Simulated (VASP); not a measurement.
Ga3Sb, 4 atoms in the cell. The typed cell holds 4 atoms: a = 5.707 Å, b = 5.657 Å, c = 5.623 Å, α = 135.09°, β = 134.74°, γ = 65.87°.  This cell differs from its parent crystal: atoms moved at random and the cell strained at random.

- Program: VASP 6.6.1
- Task: single point
- Functional: PBE
- Potentials or basis: VASP PAW PBE potentials, release 64 (Ga_d, Sb)
- Cutoff: 520 eV
- k mesh: 8 × 8 × 10
- Occupations: gaussian, width 0.1 eV
- Spin: no spin polarisation
- Dipole correction: no
- Further INCAR settings: ALGO = Fast; EDIFF = 1e-07; NBANDS = 30

Potentials or basis: VASP PAW PBE potentials, release 64 (Ga_d, Sb).

Run with:

```sh
$ cat potpaw_PBE.64/Ga_d/POTCAR potpaw_PBE.64/Sb/POTCAR > POTCAR
$ mpirun -np 1 vasp_std > vasp.out
```

Hardware: 1 thread of AMD EPYC 9R45 96-Core Processor (Zen 5), on a shared host.

**Question.** Estimate the wall time of this run.

**Answer.** Wall time 13 min on 1 thread of AMD EPYC 9R45 96-Core Processor (Zen 5), on a shared host, peak memory 0.76 GiB. Counts: scf iterations 14, k points 324.
